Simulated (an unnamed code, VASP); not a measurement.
## Two plane-wave programs on EuIr

```
CELL_PARAMETERS angstrom
0.00000 2.89175 2.89175
2.89175 0.00000 2.89175
5.78350 5.78350 0.00000
ATOMIC_POSITIONS crystal
Eu 0.00000 0.00000 0.00000
Eu 0.00000 0.00000 0.50000
Ir 0.50000 0.50000 0.25000
Ir 0.50000 0.50000 0.75000
```

Alike in both runs: functional PBE; k mesh 6 × 6 × 3; collinear spin.

The unnamed code relaxed the structure, and its values are those at the end. VASP's run is a single point on that final structure, the one shown.

|  | VASP | unnamed code |
| --- | --- | --- |
| version | VASP 6.6.1 | unnamed code |
| potentials or method | VASP PAW PBE potentials, release 64 (Eu, Ir) | PAW plane waves |
| plane-wave cutoff (eV) | 520 | 420 |
| occupations | fermi-dirac, width 0.1 eV | fermi-dirac |
| valence electrons in the cell | 52 | 68 |

The unnamed code gave:

```
gap on the k mesh at the Fermi level (eV)                     : none
pressure (GPa)                                                : 0.0
net moment per atom (μB)                                      : 2.99
size of the moment on the site where the two differ most (μB) : 6.36
```

Question: Which values does VASP return?

Answer: gap on the k mesh at the Fermi level (eV): none; pressure (GPa): 0.1; net moment per atom (μB): 2.99; size of the moment on the site where the two differ most (μB): 6.26.

Site moments also hang on the region over which each program counts them. A gap of «none» marks a metal or a gap that the smearing closes. VASP's potentials hold 52 valence electrons a cell and the unnamed code's 68, so a difference there can come from the potentials and not from the codes. The unnamed code's warnings: given moment on shells.

Neither program's run includes spin-orbit coupling.
